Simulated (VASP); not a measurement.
# Si16C16O (a cell with a defect) in VASP: further runs, part 2 of 2

VASP 6.6.1. Earlier steps stand in the parts before.

### Step 3. Relaxation of the atoms, PBE

INCAR

```
  PREC = Accurate
  ENCUT = 520
  EDIFF = 1E-7
  ISMEAR = -1
  SIGMA = 0.01
  LREAL = Auto
  LASPH = T
  NELM = 120
  ALGO = Normal
  ISIF = 2
  LWAVE = F
  LCHARG = F
  GGA = PE
  IBRION = 2
  NSW = 90
  EDIFFG = -0.02
  NELECT = 136.0
  GGA_COMPAT = F
  NELMIN = 4
```

KPOINTS

```
Automatic mesh
0
Gamma
  1 1 1
  0.25 0.25 0.25
```

POSCAR

```
Si16C16O
1.0
   -4.3797050000      4.3797050000     -4.3797050000
    4.3797050000      4.3797050000      4.3797050000
    4.3797050000     -4.3797050000     -4.3797050000
Si C O
16 16 1
Direct
    0.0000000000      0.0000000000      0.7500000000
    0.0000000000      0.2500000000      0.5000000000
    0.0000000000      0.5000000000      0.2500000000
    0.0000000000      0.7500000000      0.0000000000
    0.2500000000      0.0000000000      0.5000000000
    0.2500000000      0.2500000000      0.2500000000
    0.2500000000      0.5000000000      0.0000000000
    0.2500000000      0.7500000000      0.7500000000
    0.5000000000      0.0000000000      0.2500000000
    0.5000000000      0.2500000000      0.0000000000
    0.5000000000      0.5000000000      0.7500000000
    0.5000000000      0.7500000000      0.5000000000
    0.7500000000      0.0000000000      0.0000000000
    0.7500000000      0.2500000000      0.7500000000
    0.7500000000      0.5000000000      0.5000000000
    0.7500000000      0.7500000000      0.2500000000
    0.0000000000      0.0000000000      0.0000000000
    0.0000000000      0.2500000000      0.7500000000
    0.0000000000      0.5000000000      0.5000000000
    0.0000000000      0.7500000000      0.2500000000
    0.2500000000      0.0000000000      0.7500000000
    0.2500000000      0.2500000000      0.5000000000
    0.2500000000      0.5000000000      0.2500000000
    0.2500000000      0.7500000000      0.0000000000
    0.5000000000      0.0000000000      0.5000000000
    0.5000000000      0.2500000000      0.2500000000
    0.5000000000      0.5000000000      0.0000000000
    0.5000000000      0.7500000000      0.7500000000
    0.7500000000      0.0000000000      0.2500000000
    0.7500000000      0.2500000000      0.0000000000
    0.7500000000      0.5000000000      0.7500000000
    0.7500000000      0.7500000000      0.5000000000
    0.0000000000      0.5000000000      0.0000000000
```

Potentials or basis: VASP PAW PBE potentials, release 64 (Si, C, O).

The run is started by

```
> cat potpaw_PBE.64/Si/POTCAR potpaw_PBE.64/C/POTCAR potpaw_PBE.64/O/POTCAR > POTCAR
> mpirun -np 1 vasp_std > vasp.out
```

OUTCAR:

```text
PREC = Accurate
   ENCUT = 520
   EDIFF = 1E-7
   ISMEAR = -1
   LREAL = Auto
   LASPH = T
   NELM = 120
   ISIF = 2
   GGA = PE
   IBRION = 2
   NSW = 90
   EDIFFG = -0.02
   NELECT = 136.0
   NELMIN = 4

 ion  position               nearest neighbor table
   1  0.000  0.000  0.750-  17 1.90  18 1.90  21 1.90  32 1.90   7 3.10  10 3.10  15 3.10  12 3.10
                            14 3.10   5 3.10   6 3.10   2 3.10   8 3.10  16 3.10   4 3.10  13 3.10
   2  0.000  0.250  0.500-  18 1.90  19 1.90  22 1.90  29 1.90   8 3.10  11 3.10  16 3.10   9 3.10
                            15 3.10   5 3.10   6 3.10   7 3.10   1 3.10  13 3.10   3 3.10  14 3.10
   3  0.000  0.500  0.250-  19 1.90  20 1.90  23 1.90  30 1.90  33 1.90  12 3.10   5 3.10  13 3.10
                            10 3.10   2 3.10   6 3.10   7 3.10   8 3.10   4 3.10  14 3.10  15 3.10
   4  0.000  0.750  0.000-  17 1.90  20 1.90  24 1.90  31 1.90  33 1.90   9 3.10   6 3.10  14 3.10
                            11 3.10   5 3.10   1 3.10   7 3.10   8 3.10   3 3.10  15 3.10  13 3.10
   5  0.250  0.000  0.500-  20 1.90  21 1.90  22 1.90  25 1.90  11 3.10  14 3.10   3 3.10  16 3.10
                             2 3.10   6 3.10   8 3.10   9 3.10  10 3.10   4 3.10   1 3.10  12 3.10
   6  0.250  0.250  0.250-  17 1.90  22 1.90  23 1.90  26 1.90  12 3.10  15 3.10   4 3.10  13 3.10
                             3 3.10   5 3.10   7 3.10   9 3.10  10 3.10   1 3.10  11 3.10   2 3.10
   7  0.250  0.500  0.000-  18 1.90  23 1.90  24 1.90  27 1.90  33 1.90  16 3.10   9 3.10   1 3.10
                            14 3.10   6 3.10   8 3.10   3 3.10  10 3.10  11 3.10   2 3.10  12 3.10
   8  0.250  0.750  0.750-  19 1.90  21 1.90  24 1.90  28 1.90  10 3.10  13 3.10   2 3.10  15 3.10
                             4 3.10   5 3.10   7 3.10   9 3.10   1 3.10   3 3.10  11 3.10  12 3.10
   9  0.500  0.000  0.250-  24 1.90  25 1.90  26 1.90  29 1.90   2 3.10  15 3.10   7 3.10   4 3.10
[... 18 lines left out ...]
  20  0.000  0.750  0.250-   3 1.90   4 1.90   5 1.90  16 1.90
  21  0.250  0.000  0.750-   1 1.90   5 1.90   8 1.90  10 1.90
  22  0.250  0.250  0.500-   2 1.90   5 1.90   6 1.90  11 1.90
[... 9 lines left out ...]
  32  0.750  0.750  0.500-   1 1.90  12 1.90  15 1.90  16 1.90
  33  0.000  0.500  0.000-   3 1.90   4 1.90   7 1.90  14 1.90

  LATTYP: Found a body centered cubic cell.
 ALAT       =     8.7594100000

  Lattice vectors:

 A1 = (  -4.3797050000,   4.3797050000,  -4.3797050000)
 A2 = (   4.3797050000,   4.3797050000,   4.3797050000)
 A3 = (   4.3797050000,  -4.3797050000,  -4.3797050000)

Analysis of symmetry for initial positions (statically):
=====================================================================
 Subroutine PRICEL returns:
[... 217 lines left out ...]
  Direction    XX          YY          ZZ          XY          YZ          ZX
  --------------------------------------------------------------------------------------
  -------------------------------------------------------------------------------------
  Total       36.2101005     36.2101005     36.2101005     -0.0000000     -0.0000000      0.0000000
  in kB      172.6417157    172.6417157    172.6417157     -0.0000000     -0.0000000      0.0000000
  external PRESSURE =     172.6417157 kB  Pullay stress =       0.0000000 kB
[... 182 lines left out ...]
  FREE ENERGIE OF THE ION-ELECTRON SYSTEM (eV)
  ---------------------------------------------------
  free  energy   TOTEN  =      -224.0311697590 eV

  energy  without entropy=     -224.0311697590  energy(sigma->0) =     -224.03116976

[... ionic steps 4 to 7 ...]

--------------------------------------- Ionic step        8  -------------------------------------------

 number of electron     135.9999987 magnetization

------------------------ aborting loop because EDIFF is reached ----------------------------------------
[... 129 lines left out ...]
--------------------------------------- Ionic step       10  -------------------------------------------

 number of electron     135.9999987 magnetization

 Free energy of the ion-electron system (eV)
  ---------------------------------------------------
  ext. energy  EPLUGINS =         0.00000000
  ---------------------------------------------------
  free energy    TOTEN  =      -224.29452043 eV

  energy without entropy =     -224.29452043  energy(sigma->0) =     -224.29452043

 E-fermi :   8.2484     XC(G=0): -11.4536

 val. band max:        7.9652822659   @ k =   0.2500   0.2500   0.2500
 cond. band min:      11.6974123116   @ k =   0.2500   0.2500   0.2500
 fundamental gap:      3.7321300457
 Fermi energy:         8.2483748426

 k-point     1 :       0.2500    0.2500    0.2500
  band No.  band energies     occupation
      1     -12.6599      2.00000
      2      -6.1400      2.00000
      3      -6.1400      2.00000
      4      -6.1400      2.00000
      5      -5.1492      2.00000
      6      -3.5602      2.00000
[... 72 lines left out ...]
     79      12.4170      0.00000
     80      13.6497      0.00000
 [bands above 80 left out]

------------------------ aborting loop because EDIFF is reached ----------------------------------------

  FORCE on cell =-STRESS in cart. coord.  units (eV):
  Direction    XX          YY          ZZ          XY          YZ          ZX
  --------------------------------------------------------------------------------------
  -------------------------------------------------------------------------------------
  Total       35.8524467     35.8524467     35.8524467      0.0000000     -0.0000000      0.0000000
  in kB      170.9365019    170.9365019    170.9365019      0.0000000     -0.0000000      0.0000000
  external PRESSURE =     170.9365019 kB  Pullay stress =       0.0000000 kB
[... 48 lines left out ...]
  FREE ENERGIE OF THE ION-ELECTRON SYSTEM (eV)
  ---------------------------------------------------
  free  energy   TOTEN  =      -224.2945204257 eV

  energy  without entropy=     -224.2945204257  energy(sigma->0) =     -224.29452043

 reached required accuracy - stopping structural energy minimisation
```

OSZICAR:

```text
N       E                     dE             d eps       ncg     rms          rms(c)
DAV:   1     0.496564826742E+03    0.49656E+03   -0.63605E+04   170   0.145E+03
DAV:   2    -0.206468966364E+03   -0.70303E+03   -0.66717E+03   223   0.250E+02
DAV:   3    -0.254601998567E+03   -0.48133E+02   -0.47638E+02   196   0.657E+01
[... 106 lines left out ...]
DAV:   2    -0.224294530649E+03   -0.26782E-04   -0.43003E-04   204   0.682E-02    0.219E-02
DAV:   3    -0.224294522245E+03    0.84040E-05   -0.21680E-05   204   0.200E-02    0.125E-02
DAV:   4    -0.224294520827E+03    0.14177E-05   -0.23646E-05   188   0.158E-02    0.539E-03
DAV:   5    -0.224294520487E+03    0.33975E-06   -0.28188E-06   212   0.595E-03    0.356E-03
DAV:   6    -0.224294520426E+03    0.61536E-07   -0.88762E-07   180   0.299E-03
  10 F= -.22429452E+03 E0= -.22429452E+03  d E =-.150255E-03
```

It took 12 min on 1 thread of Oxide Virtual Turin-like, shared host; peak memory 0.42 GiB.

What came out:

```
Free energy               : -224.2945 eV
Energy gained by relaxing : 63.0 meV/atom
Ionic steps               : 10
```

Step by step:
```csv
step,energy change (eV),largest force (eV/Å),pressure (GPa)
1,0.0000,3.8301,17.26
2,-0.7740,2.5798,19.27
3,-1.8141,0.9722,17.48
4,-2.0652,0.3214,17.19
5,-2.0661,0.2924,17.21
6,-2.0762,0.0968,17.06
7,-2.0763,0.0745,17.07
8,-2.0773,0.0247,17.10
9,-2.0773,0.0225,17.10
10,-2.0775,0.0020,17.09
```

Final structure:
```
Si C O
1.0
    -4.37971    4.37971   -4.37971
     4.37971    4.37971    4.37971
     4.37971   -4.37971   -4.37971
Si C O
16 16 1
Direct
  0.00000 0.99589 0.74678
  0.00000 0.24678 0.49589
  0.00000 0.50000 0.24018
  0.00000 0.74018 0.00000
  0.25089 0.00411 0.50411
  0.25322 0.24911 0.25322
  0.24018 0.50000 0.00000
  0.25322 0.75322 0.74911
  0.50411 0.00411 0.25089
  0.49589 0.24678 0.00000
  0.49589 0.50000 0.74678
  0.50411 0.75089 0.50411
  0.74678 0.99589 0.00000
  0.75982 0.25982 0.75982
  0.74678 0.50000 0.49589
  0.74911 0.75322 0.25322
  0.00000 0.99986 0.00000
  0.00000 0.23390 0.73390
  0.00000 0.50000 0.49986
  0.00000 0.76610 0.26610
  0.25000 0.00000 0.75000
  0.25000 0.25000 0.50000
  0.26610 0.50000 0.26610
  0.26610 0.76610 0.00000
  0.50014 0.00014 0.50014
  0.50000 0.25000 0.25000
  0.49986 0.50000 0.00000
  0.50000 0.75000 0.75000
  0.75000 0.00000 0.25000
  0.73390 0.23390 0.00000
  0.73390 0.50000 0.73390
  0.75000 0.75000 0.50000
  0.00000 0.50000 0.00000
```

Caveat: the k points lie up to 1.01 Å⁻¹ apart, too coarse for converged energies, forces and pressures; the cell carries a net charge on a neutralising background, which shifts energy and pressure; the cell is charged against a uniform background, so pressure and absolute levels hang on convention.
